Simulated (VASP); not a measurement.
Runs of VASP 6.6.1 on Sr4Er. The structure is that of space group Pm-3m (No. 221), or close to it. The cells are those of the table. The cell was generated, and may not be a known phase.

```tsv
task	cell	k mesh	gap on the mesh (eV)	pressure (GPa)	relaxed volume (Å³/atom)
relaxation of cell and atoms	relaxed from a = 4.543 Å, 5 atoms	4 × 4 × 4	none	0.0	51.63
single point	a = 6.399 Å, 5 atoms	4 × 4 × 4	none	(a)	-
relaxation of cell and atoms	relaxed from a = 6.399 Å, 5 atoms	6 × 6 × 6	none	0.0	52.50
single point	a = 6.399 Å, 5 atoms	6 × 6 × 6	none	0.0	-
```

Alike in all rows: level PBE; potentials or basis VASP PAW PBE potentials, release 64 (Sr_sv, Er_3), 4f in core; no spin polarisation; cutoff (eV) 500; smearing gaussian 0.1 eV.

Question: Estimate the missing entries.

Answer: (a) 0.1.

Caveats: spin-orbit coupling is left out, which moves the levels of the heavy elements; the 4f electrons are frozen in the core, so they carry no moment and show no levels; the volume moved by over 15 % at a fixed basis, so the end points are rough (at least some runs).

A k mesh can miss the band edges, and the runs leave out spin-orbit coupling on Er, Sr.

A gap of «none» marks levels without a gap at the run's occupations.

Wall-clock times with 5 atoms in the input: PBE single point (2 runs), 1.8 to 3.3 min each; PBE cell relaxation (2 runs), 3.8 to 5.7 min each. They ran on one MPI rank of AMD EPYC 7R13 (Zen 3). Launch command: `mpirun -np 1 vasp_std > vasp.out`. The times give a sense of scale, and aren't a controlled comparison. The hosts were shared with other jobs.
